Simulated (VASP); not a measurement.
# Rh (R-3m) in VASP: single point with r2SCAN

Aim: the single point of Rh with r2SCAN.

Everything below comes from runs of VASP 6.6.1. Logs are shortened: lines on timing, memory, paths and dates and some standing lists are left out, and cuts for length are marked.

## Step 1: The cell of the first run

Symmetry: R-3m, No. 166, trigonal system. Conventional cell: a = 3.507 Å, b = 3.507 Å, c = 4.466 Å, α = 90.00°, β = 90.00°, γ = 120.00°. Rh (site symmetry -3m) has 6 Rh at 2.51 Å within 3.3 Å.

## Step 2: Single point, r2SCAN

Contents of POSCAR:

```
Rh
1.0
    1.7535149771      1.0123923440      2.9775608928
   -1.7535149771      1.0123923440      2.9775608928
    0.0000000000     -2.0247846881      2.9775608928
Rh
2
Direct
    0.2501643980      0.2501643980      0.2501643980
    0.7498356020      0.7498356020      0.7498356020
```

Contents of INCAR.step1:

```
SYSTEM = Rh
PREC = Accurate ; ENCUT = 550
ISMEAR = 0 ; SIGMA = 0.1
LREAL = .FALSE. ; LASPH = .TRUE.
NELM = 120 ; NBANDS = 22
GGA = PE ; ALGO = Normal
EDIFF = 1E-5 ; LWAVE = .TRUE.
LCHARG = .FALSE. ; GGA_COMPAT = .FALSE.
```

Contents of INCAR.step2:

```
SYSTEM = Rh
PREC = Accurate ; ENCUT = 550
EDIFF = 1E-6 ; ISMEAR = 0
SIGMA = 0.1 ; LREAL = .FALSE.
LASPH = .TRUE. ; NELM = 120
ALGO = Normal ; ISIF = 2
LWAVE = .FALSE. ; LCHARG = .FALSE.
METAGGA = R2SCAN ; LMIXTAU = .TRUE.
NBANDS = 22 ; ISTART = 1
GGA_COMPAT = .FALSE.
```

Contents of KPOINTS:

```
regular mesh
0
G
  6 6 6
  0 0 0
```

Potentials or basis: VASP PAW PBE potentials, release 64 (Rh_pv).

The run is started by

```
$ cat potpaw_PBE.64/Rh_pv/POTCAR > POTCAR
$ cp INCAR.step1 INCAR
$ mpirun -np 1 vasp_std > vasp.out
$ cp INCAR.step2 INCAR
$ mpirun -np 1 vasp_std > vasp.out
```

OUTCAR:

```text
SYSTEM = Rh
   PREC = Accurate
   ENCUT = 550
   EDIFF = 1E-6
   ISMEAR = 0
   LREAL = .FALSE.
   LASPH = .TRUE.
   NELM = 120
   ISIF = 2
   METAGGA = R2SCAN
   ISTART = 1

 ion  position               nearest neighbor table
   1  0.250  0.250  0.250-   2 2.51   2 2.51   2 2.51   2 2.51   2 2.51   2 2.51
   2  0.750  0.750  0.750-   1 2.51   1 2.51   1 2.51   1 2.51   1 2.51   1 2.51

  LATTYP: Found a trigonal (rhomboedric) cell.
 ALAT       =     3.6007807353
 COS(alpha) =     0.5256972943

  Lattice vectors:

 A1 = (   1.7535149771,   1.0123923440,   2.9775608928)
 A2 = (  -1.7535149771,   1.0123923440,   2.9775608928)
 A3 = (   0.0000000000,  -2.0247846881,   2.9775608928)

Analysis of symmetry for initial positions (statically):
=====================================================================
 Subroutine PRICEL returns:
 Original cell was already a primitive cell.

 Routine SETGRP: Setting up the symmetry group for a
 trigonal (rhombohedral) supercell.

 Subroutine GETGRP returns: Found 12 space group operations
 (whereof 12 operations were pure point group operations)
 out of a pool of 12 trial point group operations.

The static configuration has the point symmetry D_3d.

Analysis of symmetry for dynamics (positions and initial velocities):
=====================================================================
 Subroutine PRICEL returns:
 Original cell was already a primitive cell.

 Routine SETGRP: Setting up the symmetry group for a
 trigonal (rhombohedral) supercell.

 Subroutine GETGRP returns: Found 12 space group operations
 (whereof 12 operations were pure point group operations)
 out of a pool of 12 trial point group operations.

The dynamic configuration has the point symmetry D_3d.

 Subroutine INISYM returns: Found 12 space group operations
 (whereof 12 operations are pure point group operations),
 and found     1 'primitive' translations

----------------------------------------------------------------------------------------

                                     Primitive cell

  volume of cell :      31.7154

  direct lattice vectors                    reciprocal lattice vectors
     1.753514977  1.012392344  2.977560893     0.285141562  0.164626558  0.111948452
    -1.753514977  1.012392344  2.977560893    -0.285141562  0.164626558  0.111948452
     0.000000000 -2.024784688  2.977560893     0.000000000 -0.329253115  0.111948452

  length of vectors
[... 79 lines left out ...]
   LASPH  =      T    aspherical Exc in radial PAW
   ENCUT  =  550.0 eV  40.42 Ry    6.36 a.u.   6.89  6.89  6.89*2*pi/ulx,y,z
   NELM   =    120;   NELMIN=  2; NELMDL=  0     # of ELM steps
   EDIFF  = 0.1E-05   stopping-criterion for ELM
   LREAL  =      F    real-space projection
   EDIFFG = 0.1E-04   stopping-criterion for IOM
   NSW    =      0    number of steps for IOM
   IBRION =     -1    ionic relax: 0-MD 1-quasi-New 2-CG
   NFREE  =      0    steps in history (QN), initial steepest desc. (CG)
   ISIF   =      2    stress and relaxation
   ISYM   =      2    0-nonsym 1-usesym 2-fastsym
   POTIM  = 0.5000    time-step for ionic-motion
   TEBEG  =    0.0;   TEEND  =   0.0 temperature during run
   PSTRESS=    0.0 pullay stress
   NELECT =      30.0000    total number of electrons
   NUPDOWN=      -1.0000    fix difference up-down
   EMIN   =  10.00;   EMAX   =-10.00  energy-range for DOS
   EFERMI =   0.00;   METHOD = LEGACY
   ISMEAR =     0;   SIGMA  =   0.10  broadening in eV -4-tet -1-fermi 0-gaus
   EFERMI_NEDOS =   21; number of points for ismear=-14 and -15
   IALGO  =     38    algorithm
   IMIX   =      4    mixing-type and parameters
     AMIX     =   0.40;   BMIX     =  1.00
     AMIX_MAG =   1.60;   BMIX_MAG =  1.00
  volume/ion in A,a.u.               =      15.86       107.01
  Fermi-wavevector in a.u.,A,eV,Ry     =   1.607034  3.036855 35.137856  2.582560
  Thomas-Fermi vector in A             =   2.703127
   LORBIT       =      0    0 simple, 1 ext, 2 COOP (PROOUT), +10 PAW based schemes
   METAGGA = R2SCAN    functional components
   LHFCALC =     F    Hartree Fock is set to
   AEXX    =    0.0000 exact exchange contribution
   IVDW    =     0    specifies the selected vdW correction
   LEPSILON=     F    determine dielectric tensor
   LRPA    =     F    only Hartree local field effects (RPA)
 non-spin polarized calculation
 Gauss-broadening in eV      SIGMA  =   0.10
  energy-cutoff  :      550.00
  volume of cell :       31.72
 maximum number of plane-waves:       948
   NGX = 13   NGY = 13   NGZ = 13

 number of electron      29.9999994 magnetization

 Free energy of the ion-electron system (eV)
  ---------------------------------------------------
  ext. energy  EPLUGINS =         0.00000000
  ---------------------------------------------------
  free energy    TOTEN  =       -46.68920007 eV

  energy without entropy =      -46.67223682  energy(sigma->0) =      -46.68071845

 E-fermi :   9.3995     XC(G=0): -13.8502

 val. band max:        9.3974464736   @ k =   0.3333   0.1667   0.1667
 cond. band min:       9.3996954551   @ k =  -0.1667   0.3333   0.1667
 fundamental gap:      0.0022489815
 Fermi energy:         9.3995321049

 k-point     1 :       0.0000    0.0000    0.0000
  band No.  band energies     occupation
      1     -38.5585      2.00000
      2     -38.5065      2.00000
      3     -38.5065      2.00000
      4     -37.9096      2.00000
      5     -37.9096      2.00000
      6     -37.8930      2.00000
[... 589 lines left out ...]
     21      25.2039      0.00000
     22      26.4229      0.00000

 [... further k-points ...]

------------------------ aborting loop because EDIFF is reached ----------------------------------------

  FORCE on cell =-STRESS in cart. coord.  units (eV):
  Direction    XX          YY          ZZ          XY          YZ          ZX
  --------------------------------------------------------------------------------------
  -------------------------------------------------------------------------------------
  Total        0.1878164      0.1878164      0.1480363      0.0000000     -0.0000000      0.0000000
  in kB        9.4879822      9.4879822      7.4783981      0.0000000     -0.0000000      0.0000000
  external PRESSURE =       8.8181208 kB  Pullay stress =       0.0000000 kB

 VOLUME and BASIS-vectors are now :
 -----------------------------------------------------------------------------
  energy-cutoff  :      550.00
  volume of cell :       31.72
      direct lattice vectors                 reciprocal lattice vectors
     1.753514977  1.012392344  2.977560893     0.285141562  0.164626558  0.111948452
    -1.753514977  1.012392344  2.977560893    -0.285141562  0.164626558  0.111948452
     0.000000000 -2.024784688  2.977560893     0.000000000 -0.329253115  0.111948452

 POSITION                                       TOTAL-FORCE (eV/Angst)
 -----------------------------------------------------------------------------------
      0.00000     -0.00000      2.23464         0.000000      0.000000     -0.027708
      0.00000     -0.00000      6.69804         0.000000     -0.000000      0.027708
 -----------------------------------------------------------------------------------
    total drift:                                0.000000     -0.000000     -0.000000

  FREE ENERGIE OF THE ION-ELECTRON SYSTEM (eV)
  ---------------------------------------------------
  free  energy   TOTEN  =       -46.6892000744 eV

  energy  without entropy=      -46.6722368158  energy(sigma->0) =      -46.68071845
```

OUTCAR.step1:

```text
SYSTEM = Rh
   PREC = Accurate
   ENCUT = 550
   ISMEAR = 0
   LREAL = .FALSE.
   LASPH = .TRUE.
[... 822 lines left out ...]
      0.00000     -0.00000      2.23464         0.000000      0.000000     -0.024393
      0.00000     -0.00000      6.69804         0.000000     -0.000000      0.024393
 -----------------------------------------------------------------------------------
    total drift:                                0.000000     -0.000000     -0.000000

  FREE ENERGIE OF THE ION-ELECTRON SYSTEM (eV)
  ---------------------------------------------------
  free  energy   TOTEN  =       -12.9218259737 eV

  energy  without entropy=      -12.9013696511  energy(sigma->0) =      -12.91159781
```

OSZICAR.step1:

```text
N       E                     dE             d eps       ncg     rms          rms(c)
DAV:   1     0.339419759183E+03    0.33942E+03   -0.19539E+04  1416   0.161E+03
DAV:   2    -0.633877786557E+01   -0.34576E+03   -0.33395E+03  1498   0.478E+02
DAV:   3    -0.134231384485E+02   -0.70844E+01   -0.70042E+01  1582   0.774E+01
DAV:   4    -0.134720087036E+02   -0.48870E-01   -0.48865E-01  1628   0.648E+00
DAV:   5    -0.134728195392E+02   -0.81084E-03   -0.81083E-03  1588   0.859E-01    0.115E+01
DAV:   6    -0.129349895692E+02    0.53783E+00   -0.13824E+00  1498   0.119E+01    0.463E+00
DAV:   7    -0.129241952212E+02    0.10794E-01   -0.19168E-02  1564   0.111E+00    0.231E+00
DAV:   8    -0.129220869784E+02    0.21082E-02   -0.68999E-03  1552   0.892E-01    0.174E-01
DAV:   9    -0.129218284506E+02    0.25853E-03   -0.89159E-04  1660   0.324E-01    0.528E-02
DAV:  10    -0.129218259737E+02    0.24769E-05   -0.41041E-05  1564   0.596E-02
   1 F= -.12921826E+02 E0= -.12911598E+02  d E =-.204563E-01
```

It took 72 s on 1 thread of Intel Xeon (Emerald Rapids), shared host; peak memory 0.17 GiB.

Results:

- Free energy: -46.6892 eV
- Pressure: 0.9 GPa
- Largest force: 0.028 eV/Å
- Band gap on the k mesh: zero (bands 15 and 16 overlap by 2.44 eV)

Forces on the atoms (eV/Å):
```
Rh   0.000  0.000 -0.028
Rh   0.000  0.000  0.028
```

Levels at points of the mesh, in eV from the Fermi level:
| k point | band 13 | band 14 | band 15 | band 16 | band 17 | band 18 |
| --- | --- | --- | --- | --- | --- | --- |
| (0.00, 0.00, 0.00) | 0.88 | 0.88 | 0.93 | 2.74 | 2.74 | 10.86 |
| (0.50, 0.00, 0.00) | -1.53 | -1.51 | -1.38 | -1.36 | 1.35 | 1.36 |
| (0.50, 0.50, 0.00) | -0.95 | -0.87 | 0.30 | 1.11 | 2.60 | 5.88 |
| (0.50, 0.50, 0.50) | -1.52 | -1.52 | -1.51 | -1.51 | 0.91 | 0.93 |

Caveat: the k points lie up to 0.36 Å⁻¹ apart, too coarse for converged energies and pressures of a metal; the PAW data sets were made with another functional, which shifts forces and pressure a little.
